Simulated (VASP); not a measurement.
## Zr2S: single point with PBE

Zr2S:

```xyz
6
Lattice="4.9962 0.0000 0.0000 0.0000 4.9962 0.0000 0.0000 0.0000 4.9972" Properties=species:S:1:pos:R:3 pbc="T T T"
Zr    2.4981    0.0000    0.4182
Zr    0.0000    2.4981    4.5790
Zr    2.4981    2.4981    0.0000
Zr    0.0000    0.0000    0.0000
S     2.4981    0.0000    3.5892
S     0.0000    2.4981    1.4080
```

The cell was built from a structure type or drawn by symmetry, and may not be a known phase.

```
Program                : VASP 6.6.1
Task                   : single point
Functional             : PBE
Potentials or basis    : VASP PAW PBE potentials, release 64 (Zr_sv, S)
Cutoff                 : 520 eV
k mesh                 : 4 × 4 × 4
Occupations            : gaussian, width 0.1 eV
Spin                   : no spin polarisation
Dipole correction      : no
Further INCAR settings : ALGO = Normal; EDIFF = 1e-06; NBANDS = 39
```

```
Pressure               : 53.6 GPa
Largest force          : 22.637 eV/Å
Band gap on the k mesh : zero (bands 30 and 31 overlap by 1.39 eV)
```

Forces on the atoms (eV/Å):
```
Zr    0.000   0.000  22.637
Zr    0.000   0.000 -22.637
Zr    0.000   0.000   0.000
Zr    0.000   0.000   0.000
S     0.000   0.000 -21.051
S     0.000   0.000  21.051
```

Stress tensor (GPa, compression positive):
```
33.35  0.00  0.00
 0.00 33.35  0.00
 0.00  0.00 94.01
```

Levels at points of the mesh, in eV from the Fermi level:
| k point | band 28 | band 29 | band 30 | band 31 | band 32 | band 33 |
| --- | --- | --- | --- | --- | --- | --- |
| (0.00, 0.00, 0.00) | -1.34 | -1.23 | -0.17 | -0.17 | 0.03 | 0.18 |
| (0.50, 0.00, 0.00) | -2.12 | -1.07 | -1.07 | 0.29 | 0.29 | 0.46 |
| (0.50, 0.50, 0.00) | -0.89 | -0.11 | -0.11 | 0.26 | 0.26 | 0.52 |
| (0.00, 0.00, 0.50) | -1.46 | -1.07 | 1.14 | 1.40 | 1.40 | 1.45 |
| (0.50, 0.00, 0.50) | -2.18 | 0.10 | 0.10 | 0.47 | 0.47 | 1.24 |
| (0.50, 0.50, 0.50) | -0.40 | -0.24 | -0.24 | 0.16 | 0.16 | 0.39 |

Wall time 2.2 min on 1 thread of Intel Xeon 8259CL, with other jobs on the host, peak memory 0.27 GiB.

Caveat: the cell stands under pressure; forces of over 1 eV/Å act on the atoms, so gaps and moduli don't describe the material at rest.
